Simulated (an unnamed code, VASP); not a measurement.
## IO in VASP and in the unnamed code

```
CELL_PARAMETERS angstrom
3.87009 0.00000 0.00000
0.00000 3.87009 0.00000
0.00000 0.00000 3.87009
ATOMIC_POSITIONS crystal
O 0.00000 0.00000 0.00000
I 0.50000 0.50000 0.50000
```

Alike in both runs: task single point; functional PBE; k mesh 5 × 5 × 5; no spin polarisation.

|  | VASP | unnamed code |
| --- | --- | --- |
| version | VASP 6.6.1 | unnamed code |
| potentials or method | VASP PAW PBE potentials, release 64 (O, I), cutoff 600 eV | PAW plane waves |
| occupations | fermi-dirac, width 0.1 eV | fermi-dirac |
| valence electrons in the cell | 13 | 23 |

|  | VASP | unnamed code | unnamed code less VASP |
| --- | --- | --- | --- |
| gap on the k mesh at the Fermi level (eV) | none | none | - |
| pressure (GPa) | -9.2 | -9.2 | +0.06 |

A gap of «none» marks a metal or a gap that the smearing closes. VASP's potentials hold 13 valence electrons a cell and the unnamed code's 23, so a difference there can come from the potentials and not from the codes.

Neither program's run includes spin-orbit coupling.

Run times:

- unnamed code: 0.53 s of wall time on 1 thread of an Intel Xeon 6975P-C (Granite Rapids), started by `dft run input.yaml --threads 1 --pin off --max-ram 2560MiB --backend cpu --events-out ev --progress --plain --runs-dir out`.

Each run was timed once on a shared host, so it is rough. A run may also have computed things that aren't shown. The unnamed code was a development build.
